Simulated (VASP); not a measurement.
# InGaSe (C2/m) in VASP: notebook

The runs below take InGaSe through single point, with PBE.

All numbers are computed with VASP 6.6.1; they aren't measurements. Logs are shortened: lines on timing, memory, paths and dates and some standing lists are left out, and cuts for length are marked.

## (1) The cell of the first run

It takes space group C2/m (No. 12, monoclinic). The conventional cell has a = 6.143 Å, b = 5.745 Å, c = 5.077 Å, α = 90.00°, β = 110.62°, γ = 90.00°. Within 3.9 Å of In (site symmetry 2/m) lie 4 Ga at 2.87 to 3.07 Å and 6 Se at 3.22 to 3.83 Å. Ga (site symmetry 2/m) has 2 Se at 2.54 Å and 4 In at 2.87 to 3.07 Å within 3.4 Å. Within 3.4 Å of Se (site symmetry 2/m) lie 2 Ga at 2.54 Å and 2 In at 3.22 Å.

The cell was generated, and may not be a known phase.

## (2) Single point, PBE

INCAR

```
PREC     = Accurate       # precision mode
ENCUT    = 500            # plane-wave cutoff, eV
EDIFF    = 1E-6           # SCF threshold, eV
ISMEAR   = 0              # smearing method
SIGMA    = 0.15           # smearing width, eV
LREAL    = F              # projectors in reciprocal space
LASPH    = T              # aspherical terms in the spheres
NELM     = 120            # most SCF steps
ALGO     = Normal         # electronic algorithm
ISIF     = 2              # what is computed and relaxed
LWAVE    = F              # write WAVECAR
LCHARG   = F              # write CHGCAR
GGA      = PE             # functional
NBANDS   = 23             # bands
GGA_COMPAT= F
```

KPOINTS

```
regular mesh
0
Gamma
  4 4 4
```

POSCAR

```
InGaSe
1.0
    3.0714976006     -2.8724703993      0.0069033309
    3.0714976006      2.8724703993      0.0069033309
   -1.7990134303      0.0000000000      4.7480606677
In Ga Se
1 1 1
Direct
    0.5000000000      0.5000000000      0.5000000000
    0.0000000000      0.0000000000      0.5000000000
    0.0000000000      0.0000000000      0.0000000000
```

Potentials or basis: VASP PAW PBE potentials, release 64 (In_d, Ga_d, Se).

On the command line:

```
> cat potpaw_PBE.64/In_d/POTCAR potpaw_PBE.64/Ga_d/POTCAR potpaw_PBE.64/Se/POTCAR > POTCAR
> mpirun -np 1 vasp_std > vasp.out
```

OUTCAR:

```text
PREC = Accurate
   ENCUT = 500
   EDIFF = 1E-6
   ISMEAR = 0
   LREAL = F
   LASPH = T
   NELM = 120
   ISIF = 2
   GGA = PE

 ion  position               nearest neighbor table
   1  0.500  0.500  0.500-   2 2.87   2 2.87   2 3.07   2 3.07   3 3.22   3 3.22
   2  0.000  0.000  0.500-   3 2.54   3 2.54   1 2.87   1 2.87   1 3.07   1 3.07
   3  0.000  0.000  0.000-   2 2.54   2 2.54   1 3.22   1 3.22

  LATTYP: Found a base centered monoclinic cell.
 ALAT       =     6.1430107167
 B/A-ratio  =     0.9351995403
 C/A-ratio  =     0.8265414598
 COS(beta)  =    -0.3522115152

  Lattice vectors:

 A1 = (   3.0714976006,  -2.8724703993,   0.0069033309)
 A2 = (   3.0714976006,   2.8724703993,   0.0069033309)
 A3 = (  -1.7990134303,   0.0000000000,   4.7480606677)

Analysis of symmetry for initial positions (statically):
=====================================================================
 Subroutine PRICEL returns:
 Original cell was already a primitive cell.

 Routine SETGRP: Setting up the symmetry group for a
 base centered monoclinic supercell.

 Subroutine GETGRP returns: Found  4 space group operations
 (whereof  4 operations were pure point group operations)
 out of a pool of  4 trial point group operations.

The static configuration has the point symmetry C_2h.

Analysis of symmetry for dynamics (positions and initial velocities):
=====================================================================
 Subroutine PRICEL returns:
 Original cell was already a primitive cell.

 Routine SETGRP: Setting up the symmetry group for a
 base centered monoclinic supercell.

 Subroutine GETGRP returns: Found  4 space group operations
 (whereof  4 operations were pure point group operations)
 out of a pool of  4 trial point group operations.

The dynamic configuration has the point symmetry C_2h.

 Subroutine INISYM returns: Found  4 space group operations
 (whereof  4 operations are pure point group operations),
 and found     1 'primitive' translations

----------------------------------------------------------------------------------------

                                     Primitive cell

  volume of cell :      83.8536

[... 83 lines left out ...]
   ISPIN  =      1    spin polarized calculation?
   LNONCOLLINEAR =      F non collinear calculations
   LSORBIT =      F    spin-orbit coupling
   LASPH  =      T    aspherical Exc in radial PAW
   ENCUT  =  500.0 eV  36.75 Ry    6.06 a.u.   7.67  7.67  9.26*2*pi/ulx,y,z
   NELM   =    120;   NELMIN=  2; NELMDL= -5     # of ELM steps
   EDIFF  = 0.1E-05   stopping-criterion for ELM
   LREAL  =      F    real-space projection
   EDIFFG = 0.1E-04   stopping-criterion for IOM
   NSW    =      0    number of steps for IOM
   IBRION =     -1    ionic relax: 0-MD 1-quasi-New 2-CG
   NFREE  =      0    steps in history (QN), initial steepest desc. (CG)
   ISIF   =      2    stress and relaxation
   ISYM   =      2    0-nonsym 1-usesym 2-fastsym
   POTIM  = 0.5000    time-step for ionic-motion
   TEBEG  =    0.0;   TEEND  =   0.0 temperature during run
   PSTRESS=    0.0 pullay stress
   NELECT =      32.0000    total number of electrons
   NUPDOWN=      -1.0000    fix difference up-down
   EMIN   =  10.00;   EMAX   =-10.00  energy-range for DOS
   EFERMI =   0.00;   METHOD = LEGACY
   ISMEAR =     0;   SIGMA  =   0.15  broadening in eV -4-tet -1-fermi 0-gaus
   EFERMI_NEDOS =   21; number of points for ismear=-14 and -15
   IALGO  =     38    algorithm
   IMIX   =      4    mixing-type and parameters
     AMIX     =   0.40;   BMIX     =  1.00
     AMIX_MAG =   1.60;   BMIX_MAG =  1.00
  volume/ion in A,a.u.               =      27.95       188.62
  Fermi-wavevector in a.u.,A,eV,Ry     =   1.187456  2.243967 19.184925  1.410052
  Thomas-Fermi vector in A             =   2.323607
   LORBIT       =      0    0 simple, 1 ext, 2 COOP (PROOUT), +10 PAW based schemes
   GGA     = PE    functional components
   LHFCALC =     F    Hartree Fock is set to
   AEXX    =    0.0000 exact exchange contribution
   IVDW    =     0    specifies the selected vdW correction
   LEPSILON=     F    determine dielectric tensor
   LRPA    =     F    only Hartree local field effects (RPA)
 non-spin polarized calculation
 Gauss-broadening in eV      SIGMA  =   0.15
  energy-cutoff  :      500.00
  volume of cell :       83.85
 maximum number of plane-waves:      2146
 NGX is ok and might be reduce to    32
   NGX = 15   NGY = 15   NGZ = 19

 number of electron      32.0000012 magnetization

 Free energy of the ion-electron system (eV)
  ---------------------------------------------------
  ext. energy  EPLUGINS =         0.00000000
  ---------------------------------------------------
  free energy    TOTEN  =        -9.00293400 eV

  energy without entropy =       -8.99208484  energy(sigma->0) =       -8.99750942

 E-fermi :   3.6942     XC(G=0):  -9.1343

 val. band max:        3.6051282983   @ k =   0.0000   0.0000   0.5000
 cond. band min:       3.6995454269   @ k =  -0.2500   0.5000   0.2500
 fundamental gap:      0.0944171286
 Fermi energy:         3.6941777647

 k-point     1 :       0.0000    0.0000    0.0000
  band No.  band energies     occupation
      1     -11.3565      2.00000
      2     -11.2942      2.00000
      3     -11.2209      2.00000
      4     -11.1411      2.00000
      5     -11.1157      2.00000
      6     -10.7920      2.00000
[... 613 lines left out ...]
     22      13.6694      0.00000
     23      13.6900      0.00000

------------------------ aborting loop because EDIFF is reached ----------------------------------------

  FORCE on cell =-STRESS in cart. coord.  units (eV):
  Direction    XX          YY          ZZ          XY          YZ          ZX
  --------------------------------------------------------------------------------------
  -------------------------------------------------------------------------------------
  Total        0.3314072      0.1332068      0.3429313      0.0000000      0.0000000     -0.0247075
  in kB        6.3321448      2.5451605      6.5523335      0.0000000      0.0000000     -0.4720832
  external PRESSURE =       5.1432129 kB  Pullay stress =       0.0000000 kB

 VOLUME and BASIS-vectors are now :
 -----------------------------------------------------------------------------
  energy-cutoff  :      500.00
  volume of cell :       83.85
      direct lattice vectors                 reciprocal lattice vectors
     3.071497601 -2.872470399  0.006903331     0.162648530 -0.174066198  0.061626612
     3.071497601  2.872470399  0.006903331     0.162648530  0.174066198  0.061626612
    -1.799013430  0.000000000  4.748060668    -0.000472958  0.000000000  0.210433104

 POSITION                                       TOTAL-FORCE (eV/Angst)
 -----------------------------------------------------------------------------------
      2.17199      0.00000      2.38093         0.000000      0.000000      0.000000
     -0.89951      0.00000      2.37403        -0.000000     -0.000000      0.000000
      0.00000      0.00000      0.00000         0.000000     -0.000000      0.000000
 -----------------------------------------------------------------------------------
    total drift:                                0.000000      0.000000     -0.000000

  FREE ENERGIE OF THE ION-ELECTRON SYSTEM (eV)
  ---------------------------------------------------
  free  energy   TOTEN  =        -9.0029340038 eV

  energy  without entropy=       -8.9920848422  energy(sigma->0) =       -8.99750942
```

OSZICAR:

```text
N       E                     dE             d eps       ncg     rms          rms(c)
DAV:   1     0.231592789214E+03    0.23159E+03   -0.15167E+04  1104   0.181E+03
DAV:   2     0.163287191321E+02   -0.21526E+03   -0.20617E+03  1153   0.421E+02
DAV:   3    -0.841397170088E+01   -0.24743E+02   -0.23953E+02  1398   0.130E+02
DAV:   4    -0.930906859578E+01   -0.89510E+00   -0.89363E+00  1274   0.268E+01
DAV:   5    -0.933892198657E+01   -0.29853E-01   -0.29849E-01  1563   0.459E+00    0.391E+00
DAV:   6    -0.901345399602E+01    0.32547E+00   -0.41339E-01  1569   0.102E+01    0.225E+00
DAV:   7    -0.900531844127E+01    0.81356E-02   -0.13554E-01  1399   0.296E+00    0.962E-01
DAV:   8    -0.900308161479E+01    0.22368E-02   -0.16295E-02  1439   0.136E+00    0.210E-01
DAV:   9    -0.900298922381E+01    0.92391E-04   -0.50963E-03  1442   0.890E-01    0.133E-01
DAV:  10    -0.900286028886E+01    0.12893E-03   -0.95743E-04  1351   0.318E-01    0.103E-01
DAV:  11    -0.900293320979E+01   -0.72921E-04   -0.22252E-04  1379   0.121E-01    0.275E-02
DAV:  12    -0.900293339027E+01   -0.18048E-06   -0.20886E-05  1494   0.720E-02    0.627E-03
DAV:  13    -0.900293400378E+01   -0.61351E-06   -0.45405E-06  1234   0.171E-02
   1 F= -.90029340E+01 E0= -.89975094E+01  d E =-.108492E-01
```

stdout:

```text
POSCAR found type information on POSCAR InGaSe
 POSCAR found :  3 types and       3 ions
 scaLAPACK will be used
 LDA part: xc-table for (Slater+PW92), standard interpolation
 POSCAR, INCAR and KPOINTS ok, starting setup
 FFT: planning ... GRIDC
 FFT: planning ... GRID_SOFT
 FFT: planning ... GRID
 WAVECAR not read
 entering main loop
```

It took 64 s on 1 thread of AMD EPYC (Zen 3), shared host; peak memory 0.19 GiB.

What came out:

- Free energy: -9.0029 eV
- Pressure: 0.5 GPa
- Band gap on the k mesh: zero (bands 16 and 17 overlap by 2.09 eV)

Stress tensor (GPa, compression positive):
```
 0.63  0.00 -0.05
 0.00  0.25  0.00
-0.05  0.00  0.66
```

Caveat: the k points lie up to 0.39 Å⁻¹ apart, too coarse for converged energies and pressures of a metal; spin-orbit coupling is left out, which moves the levels of the heavy elements.

## (3) Single point, PBE

INCAR

```
PREC = Accurate
ENCUT = 500
EDIFF = 1E-6
ISMEAR = 0
SIGMA = 0.15
LREAL = F
LASPH = T
NELM = 120
ALGO = Normal
ISIF = 2
LWAVE = F
LCHARG = F
GGA = PE
NBANDS = 41
GGA_COMPAT = F
```

KPOINTS

```
Automatic mesh
0
Gamma
  3 3 2
```

POSCAR

```
InGaSe
1.0
    2.9374826488     -3.0672593241     -0.1971946653
    2.9374826488      3.0672593241     -0.1971946653
   -2.1635135630      0.0000000000      8.1747803173
In Ga Se
2 2 2
Direct
    0.1785891602      0.1785891602      0.8253387879
    0.8214108398      0.8214108398      0.1746612121
    0.7363233165      0.2636766835      0.5000000000
    0.2636766835      0.7363233165      0.5000000000
    0.6777388276      0.6777388276      0.8212052445
    0.3222611724      0.3222611724      0.1787947555
```

Potentials or basis: VASP PAW PBE potentials, release 64 (In_d, Ga_d, Se).

On the command line:

```
> cat potpaw_PBE.64/In_d/POTCAR potpaw_PBE.64/Ga_d/POTCAR potpaw_PBE.64/Se/POTCAR > POTCAR
> mpirun -np 1 vasp_std > vasp.out
```

It took 54 s on 1 thread of Intel Xeon 8481C, shared host; peak memory 0.25 GiB.

It converged, with:

* Free energy: -19.4192 eV
* Pressure: 0.2 GPa
* Largest force: 0.028 eV/Å
* Band gap on the k mesh: zero (bands 32 and 33 overlap by 0.90 eV)

Forces on the atoms (eV/Å):
```
In   0.025  0.000  0.010
In  -0.025  0.000 -0.010
Ga   0.000  0.013  0.000
Ga   0.000 -0.013  0.000
Se  -0.025  0.000  0.013
Se   0.025  0.000 -0.013
```

Stress tensor (GPa, compression positive):
```
 0.49  0.00 -0.44
 0.00  0.20  0.00
-0.44  0.00  0.02
```

Levels at points of the mesh, in eV from the Fermi level:
```
           k point  band 28  band 29  band 30  band 31  band 32  band 33  band 34  band 35  band 36  band 37
(0.00, 0.00, 0.00)    -3.14    -2.39    -1.35    -1.00    -0.36     0.09     0.63     0.90     3.83     4.21
(0.00, 0.00, 0.50)    -3.21    -2.45    -2.33    -2.00    -0.72     0.08     2.24     3.90     3.99     4.55
```

Caveat: the k points lie up to 0.51 Å⁻¹ apart, too coarse for converged energies and pressures of a metal; spin-orbit coupling is left out, which moves the levels of the heavy elements.

The gap in the log of VASP goes by the Fermi energy; the results here count the filled bands.